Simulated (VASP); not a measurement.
A run of VASP 6.6.1:

File INCAR:

```
SYSTEM = La2Si2NiO2
PREC     = Accurate       ! precision mode
ENCUT    = 520            ! plane-wave cutoff, eV
EDIFF    = 1E-6           ! SCF threshold, eV
ISMEAR   = 1              ! smearing method
SIGMA    = 0.1            ! smearing width, eV
LREAL    = .False.        ! projectors in reciprocal space
LASPH    = .True.         ! aspherical terms in the spheres
NELM     = 200            ! most SCF steps
ALGO     = Normal         ! electronic algorithm
ISIF     = 2              ! what is computed and relaxed
LWAVE    = .False.        ! write WAVECAR
LCHARG   = .False.        ! write CHGCAR
LDIPOL   = .True.       
IDIPOL   = 3            
DIPOL    = 0.5 0.5 0.501
GGA      = PE             ! functional
NBANDS   = 35             ! bands
GGA_COMPAT= .False.      
LMAXMIX  = 6              ! l up to which the mixer works
NELMDL   = -8
```

Contents of KPOINTS:

```
regular mesh
0
Gamma
  8 8 1
  0 0 0
```

File POSCAR:

```
La2Si2NiO2
1.0
    3.9524619559      0.0000000000      0.0000000000
   -1.9762309780      3.4229324613      0.0000000000
    0.0000000000      0.0000000000     20.3104678967
O La Si Ni
2 2 2 1
Direct
    0.3333333333      0.6666666667      0.3115019862
    0.0000000000      0.0000000000      0.4210180685
    0.6666666667      0.3333333333      0.3423691377
    0.3333333333      0.6666666667      0.4866653465
    0.3333333333      0.6666666667      0.6267519970
    0.6666666667      0.3333333333      0.6731493234
    1.0000000000      0.0000000000      0.6441976647
```

Potentials or basis: VASP PAW PBE potentials, release 64 (O, La, Si, Ni).

The run is started by

```console
$ cat potpaw_PBE.64/O/POTCAR potpaw_PBE.64/La/POTCAR potpaw_PBE.64/Si/POTCAR potpaw_PBE.64/Ni/POTCAR > POTCAR
$ mpirun -np 1 vasp_std > vasp.out
```

Hardware: 1 thread of Intel Xeon 8481C (shared host).

Problem. Estimate the wall time of this run.

Solution. Wall time 6.2 min on 1 thread of Intel Xeon 8481C (shared host), peak memory 0.45 GiB. Counts: scf iterations 32, k points 10.
